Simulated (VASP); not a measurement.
# AlRu (Pm-3m) in VASP: relaxation of cell and atoms with PBE

Aim: the relaxation of cell and atoms of AlRu with PBE.

Everything below comes from runs of VASP 6.6.1. Logs are shortened: lines on timing, memory, paths and dates and some standing lists are left out, and cuts for length are marked.

## (1) The cell of the first run

It takes space group Pm-3m (No. 221, cubic). Conventional cell: a = 2.982 Å, b = 2.982 Å, c = 2.982 Å, α = 90.00°, β = 90.00°, γ = 90.00°. Within 3.4 Å of Al (site symmetry m-3m) lie 8 Ru at 2.58 Å and 6 Al at 2.98 Å. Ru (site symmetry m-3m) has 8 Al at 2.58 Å and 6 Ru at 2.98 Å within 3.4 Å.

## (2) Relaxation of cell and atoms, PBE

INCAR reads:

```
SYSTEM = AlRu
PREC = Accurate
ENCUT = 500
EDIFF = 1E-7
ISMEAR = 1
SIGMA = 0.1
LREAL = .FALSE.
LASPH = .TRUE.
NELM = 120
ALGO = Normal
ISIF = 3
LWAVE = .FALSE.
LCHARG = .FALSE.
GGA = PE
IBRION = 2
NSW = 80
EDIFFG = -0.005
GGA_COMPAT = .FALSE.
NELMIN = 4
```

KPOINTS reads:

```
Automatic mesh
0
G
  13 13 13
  0 0 0
```

POSCAR reads:

```
AlRu
1.0
    2.9824954000      0.0000000000      0.0000000000
    0.0000000000      2.9824954000      0.0000000000
    0.0000000000      0.0000000000      2.9824954000
Al Ru
1 1
Direct
    0.0000000000      0.0000000000      0.0000000000
    0.5000000000      0.5000000000      0.5000000000
```

Potentials or basis: VASP PAW PBE potentials, release 64 (Al, Ru_pv).

Command:

```sh
$ cat potpaw_PBE.64/Al/POTCAR potpaw_PBE.64/Ru_pv/POTCAR > POTCAR
$ mpirun -np 1 vasp_std > vasp.out
```

OUTCAR:

```text
SYSTEM = AlRu
   PREC = Accurate
   ENCUT = 500
   EDIFF = 1E-7
   ISMEAR = 1
   LREAL = .FALSE.
   LASPH = .TRUE.
   NELM = 120
   ISIF = 3
   GGA = PE
   IBRION = 2
   NSW = 80
   EDIFFG = -0.005
   NELMIN = 4

 ion  position               nearest neighbor table
   1  0.000  0.000  0.000-   2 2.58   2 2.58   2 2.58   2 2.58   2 2.58   2 2.58   2 2.58   2 2.58

   2  0.500  0.500  0.500-   1 2.58   1 2.58   1 2.58   1 2.58   1 2.58   1 2.58   1 2.58   1 2.58

  LATTYP: Found a simple cubic cell.
 ALAT       =     2.9824954000

  Lattice vectors:

 A1 = (   2.9824954000,   0.0000000000,   0.0000000000)
 A2 = (   0.0000000000,   2.9824954000,   0.0000000000)
 A3 = (   0.0000000000,   0.0000000000,   2.9824954000)

Analysis of symmetry for initial positions (statically):
=====================================================================
 Subroutine PRICEL returns:
 Original cell was already a primitive cell.

 Routine SETGRP: Setting up the symmetry group for a
 simple cubic supercell.

 Subroutine GETGRP returns: Found 48 space group operations
 (whereof 48 operations were pure point group operations)
 out of a pool of 48 trial point group operations.

The static configuration has the point symmetry O_h .

Analysis of symmetry for dynamics (positions and initial velocities):
=====================================================================
 Subroutine PRICEL returns:
 Original cell was already a primitive cell.

 Routine SETGRP: Setting up the symmetry group for a
 simple cubic supercell.

 Subroutine GETGRP returns: Found 48 space group operations
 (whereof 48 operations were pure point group operations)
 out of a pool of 48 trial point group operations.

The dynamic configuration has the point symmetry O_h .

 Subroutine INISYM returns: Found 48 space group operations
 (whereof 48 operations are pure point group operations),
 and found     1 'primitive' translations

----------------------------------------------------------------------------------------

                                     Primitive cell

  volume of cell :      26.5301

  direct lattice vectors                    reciprocal lattice vectors
     2.982495400  0.000000000  0.000000000     0.335289704  0.000000000  0.000000000
     0.000000000  2.982495400  0.000000000     0.000000000  0.335289704  0.000000000
     0.000000000  0.000000000  2.982495400     0.000000000  0.000000000  0.335289704

  length of vectors
     2.982495400  2.982495400  2.982495400     0.335289704  0.335289704  0.335289704

  position of ions in fractional coordinates (direct lattice)
     0.000000000  0.000000000  0.000000000
     0.500000000  0.500000000  0.500000000

  ion indices of the primitive-cell ions
   primitive index   ion index
                 1           1
                 2           2

----------------------------------------------------------------------------------------

 KPOINTS: Automatic mesh

Automatic generation of k-mesh.
 Grid dimensions read from file:
 generate k-points for:   13   13   13

 Generating k-lattice:

  Cartesian coordinates                     Fractional coordinates (reciprocal lattice)
     0.025791516  0.000000000  0.000000000     0.076923077  0.000000000  0.000000000
     0.000000000  0.025791516  0.000000000     0.000000000  0.076923077  0.000000000
     0.000000000  0.000000000  0.025791516     0.000000000  0.000000000  0.076923077

  Length of vectors
     0.025791516  0.025791516  0.025791516

  Shift w.r.t. Gamma in fractional coordinates (k-lattice)
     0.000000000  0.000000000  0.000000000

 Subroutine IBZKPT returns following result:
 ===========================================

 Found     84 irreducible k-points:

 Following reciprocal coordinates:
            Coordinates               Weight
  0.000000  0.000000  0.000000      1.000000
  0.076923  0.000000  0.000000      6.000000
  0.153846  0.000000  0.000000      6.000000
  0.230769  0.000000  0.000000      6.000000
  0.307692  0.000000  0.000000      6.000000
  0.384615  0.000000  0.000000      6.000000
[... 16 lines left out ...]
  0.307692  0.307692  0.000000     12.000000
  0.384615  0.307692  0.000000     24.000000
 [... further k-points ...]
   k-points           NKPTS =     84   k-points in BZ     NKDIM =     84   number of bands    NBANDS=     12
   number of dos      NEDOS =    301   number of ions     NIONS =      2
   total plane-waves  NPLWV =  13824
   dimension x,y,z NGX =    24 NGY =   24 NGZ =   24
   dimension x,y,z NGXF=    48 NGYF=   48 NGZF=   48
   ions per type =               1   1
   NGX,Y,Z   is equivalent  to a cutoff of  13.38, 13.38, 13.38 a.u.
   NGXF,Y,Z  is equivalent  to a cutoff of  26.76, 26.76, 26.76 a.u.
 SYSTEM =  AlRu
   PREC   = accura    normal or accurate (medium, high low for compatibility)
   ISTART =      0    job   : 0-new  1-cont  2-samecut
   ICHARG =      2    charge: 1-file 2-atom 10-const
   ISPIN  =      1    spin polarized calculation?
   LNONCOLLINEAR =      F non collinear calculations
   LSORBIT =      F    spin-orbit coupling
   LASPH  =      T    aspherical Exc in radial PAW
   ENCUT  =  500.0 eV  36.75 Ry    6.06 a.u.   5.44  5.44  5.44*2*pi/ulx,y,z
   NELM   =    120;   NELMIN=  4; NELMDL= -5     # of ELM steps
   EDIFF  = 0.1E-06   stopping-criterion for ELM
   LREAL  =      F    real-space projection
   EDIFFG = -.5E-02   stopping-criterion for IOM
   NSW    =     80    number of steps for IOM
   IBRION =      2    ionic relax: 0-MD 1-quasi-New 2-CG
   NFREE  =      1    steps in history (QN), initial steepest desc. (CG)
   ISIF   =      3    stress and relaxation
   ISYM   =      2    0-nonsym 1-usesym 2-fastsym
   POTIM  = 0.5000    time-step for ionic-motion
   TEBEG  =    0.0;   TEEND  =   0.0 temperature during run
   PSTRESS=    0.0 pullay stress
   NELECT =      17.0000    total number of electrons
   NUPDOWN=      -1.0000    fix difference up-down
   EMIN   =  10.00;   EMAX   =-10.00  energy-range for DOS
   EFERMI =   0.00;   METHOD = LEGACY
   ISMEAR =     1;   SIGMA  =   0.10  broadening in eV -4-tet -1-fermi 0-gaus
   EFERMI_NEDOS =   21; number of points for ismear=-14 and -15
   IALGO  =     38    algorithm
   IMIX   =      4    mixing-type and parameters
     AMIX     =   0.40;   BMIX     =  1.00
     AMIX_MAG =   1.60;   BMIX_MAG =  1.00
  volume/ion in A,a.u.               =      13.27        89.52
  Fermi-wavevector in a.u.,A,eV,Ry     =   1.411382  2.667126 27.102808  1.992000
  Thomas-Fermi vector in A             =   2.533239
   LORBIT       =      0    0 simple, 1 ext, 2 COOP (PROOUT), +10 PAW based schemes
   GGA     = PE    functional components
   LHFCALC =     F    Hartree Fock is set to
   AEXX    =    0.0000 exact exchange contribution
   IVDW    =     0    specifies the selected vdW correction
   LEPSILON=     F    determine dielectric tensor
   LRPA    =     F    only Hartree local field effects (RPA)
 conjugate gradient relaxation of ions
 non-spin polarized calculation
 Methfessel and Paxton  Order N= 1 SIGMA  =   0.10
  energy-cutoff  :      500.00
  volume of cell :       26.53
 maximum number of plane-waves:       693
 NGX is ok and might be reduce to    24

--------------------------------------- Ionic step        1  -------------------------------------------

 number of electron      16.9999996 magnetization

 Free energy of the ion-electron system (eV)
  ---------------------------------------------------
  ext. energy  EPLUGINS =         0.00000000
  ---------------------------------------------------
  free energy    TOTEN  =       -14.25514477 eV

  energy without entropy =      -14.25597129  energy(sigma->0) =      -14.25542027

------------------------ aborting loop because EDIFF is reached ----------------------------------------

  FORCE on cell =-STRESS in cart. coord.  units (eV):
  Direction    XX          YY          ZZ          XY          YZ          ZX
  --------------------------------------------------------------------------------------
  -------------------------------------------------------------------------------------
  Total        0.7412881      0.7412881      0.7412881     -0.0000000      0.0000000     -0.0000000
  in kB       44.7670269     44.7670269     44.7670269     -0.0000000      0.0000000     -0.0000000
  external PRESSURE =      44.7670269 kB  Pullay stress =       0.0000000 kB

 VOLUME and BASIS-vectors are now :
 -----------------------------------------------------------------------------
  energy-cutoff  :      500.00
  volume of cell :       26.53
      direct lattice vectors                 reciprocal lattice vectors
     2.982495400  0.000000000  0.000000000     0.335289704  0.000000000  0.000000000
     0.000000000  2.982495400  0.000000000     0.000000000  0.335289704  0.000000000
     0.000000000  0.000000000  2.982495400     0.000000000  0.000000000  0.335289704
[... 37 lines left out ...]
 POSITION                                       TOTAL-FORCE (eV/Angst)
 -----------------------------------------------------------------------------------
      0.00000      0.00000      0.00000        -0.000000     -0.000000      0.000000
      1.51791      1.51791      1.51791         0.000000      0.000000      0.000000
 -----------------------------------------------------------------------------------
    total drift:                                0.000000     -0.000000     -0.000000

  FREE ENERGIE OF THE ION-ELECTRON SYSTEM (eV)
  ---------------------------------------------------
  free  energy   TOTEN  =       -14.2453348523 eV

  energy  without entropy=      -14.2460638686  energy(sigma->0) =      -14.24557786

--------------------------------------- Ionic step        3  -------------------------------------------

 number of electron      16.9999996 magnetization

 Free energy of the ion-electron system (eV)
  ---------------------------------------------------
  ext. energy  EPLUGINS =         0.00000000
  ---------------------------------------------------
  free energy    TOTEN  =       -14.26282111 eV

  energy without entropy =      -14.26360731  energy(sigma->0) =      -14.26308318

 E-fermi :  10.5838     XC(G=0): -12.5041

 val. band max:       10.5700431002   @ k =   0.4615   0.1538   0.0000
 cond. band min:      10.5875465607   @ k =   0.2308   0.0769   0.0769
 fundamental gap:      0.0175034605
 Fermi energy:        10.5837800212

 k-point     1 :       0.0000    0.0000    0.0000
  band No.  band energies     occupation
      1     -31.2034      2.00000
      2     -31.2034      2.00000
      3     -31.2034      2.00000
      4       0.9442      2.00000
      5       7.0519      2.00000
      6       7.0519      2.00000
      7      10.7326     -0.05637
      8      10.7326     -0.05637
      9      10.7326     -0.05637
     10      16.5702      0.00000
     11      16.5702      0.00000
     12      16.5702      0.00000

 k-point     2 :       0.0769    0.0000    0.0000
  band No.  band energies     occupation
      1     -31.2150      2.00000
      2     -31.2024      2.00000
      3     -31.2024      2.00000
      4       1.0567      2.00000
      5       7.0898      2.00000
      6       7.0913      2.00000
      7      10.5927      0.84985
      8      10.5927      0.84981
      9      10.7462     -0.04386
     10      16.0195      0.00000
     11      16.7964      0.00000
     12      16.7964      0.00000
[... 316 lines left out ...]
 k-point    24 :       0.3846    0.3077    0.0000
  band No.  band energies     occupation
      1     -31.3620      2.00000
      2     -31.3195      2.00000
      3     -31.1768      2.00000
      4       4.3890      2.00000
      5       6.6420      2.00000
      6       8.4819      2.00000
      7       8.9863      2.00000
      8       9.4190      2.00000
      9       9.8051      2.00000
     10      12.8765      0.00000
     11      16.2302      0.00000
     12      18.4889      0.00000

 [... further k-points ...]

------------------------ aborting loop because EDIFF is reached ----------------------------------------

  FORCE on cell =-STRESS in cart. coord.  units (eV):
  Direction    XX          YY          ZZ          XY          YZ          ZX
  --------------------------------------------------------------------------------------
  -------------------------------------------------------------------------------------
  Total       -0.0044305     -0.0044305     -0.0044305     -0.0000000      0.0000000     -0.0000000
  in kB       -0.2619787     -0.2619787     -0.2619787     -0.0000000      0.0000000     -0.0000000
  external PRESSURE =      -0.2619787 kB  Pullay stress =       0.0000000 kB

 VOLUME and BASIS-vectors are now :
 -----------------------------------------------------------------------------
  energy-cutoff  :      500.00
  volume of cell :       27.10
      direct lattice vectors                 reciprocal lattice vectors
     3.003531715 -0.000000000 -0.000000000     0.332941382  0.000000000 -0.000000000
    -0.000000000  3.003531715 -0.000000000     0.000000000  0.332941382 -0.000000000
     0.000000000  0.000000000  3.003531715     0.000000000  0.000000000  0.332941382

 POSITION                                       TOTAL-FORCE (eV/Angst)
 -----------------------------------------------------------------------------------
      0.00000      0.00000      0.00000        -0.000000     -0.000000      0.000000
      1.50177      1.50177      1.50177         0.000000      0.000000      0.000000
 -----------------------------------------------------------------------------------
    total drift:                                0.000000     -0.000000     -0.000000

  FREE ENERGIE OF THE ION-ELECTRON SYSTEM (eV)
  ---------------------------------------------------
  free  energy   TOTEN  =       -14.2628211115 eV

  energy  without entropy=      -14.2636073057  energy(sigma->0) =      -14.26308318

 reached required accuracy - stopping structural energy minimisation
```

Run time: 34 s. Hardware: 1 thread of Intel Xeon 8481C, shared host; peak memory 0.16 GiB.

Results:

```
Free energy                           : -14.2628 eV
Relaxed volume                        : 13.55 Å³/atom
Relaxed cell                          : a = 3.004 Å, b = 3.004 Å, c = 3.004 Å, α = 90.00°, β = 90.00°, γ = 90.00°
Space group after relaxing (to 0.1 Å) : Pm-3m (No. 221)
Energy gained by relaxing             : 3.8 meV/atom
Ionic steps                           : 3
Pressure after relaxing               : 0.0 GPa
Band gap on the k mesh                : zero (an odd number of electrons rules out a gap without spin polarisation)
```

The path:
```
step  energy change (eV)  largest force (eV/Å)  pressure (GPa)  volume (Å³)
   1              0.0000                0.0000            4.48        26.53
   2              0.0098                0.0000           -6.12        27.98
   3             -0.0077                0.0000           -0.03        27.10
```

Final structure:
```
Al Ru
1.0
     3.00353    0.00000    0.00000
     0.00000    3.00353    0.00000
     0.00000    0.00000    3.00353
Al Ru
1 1
Direct
  0.00000 0.00000 0.00000
  0.50000 0.50000 0.50000
```
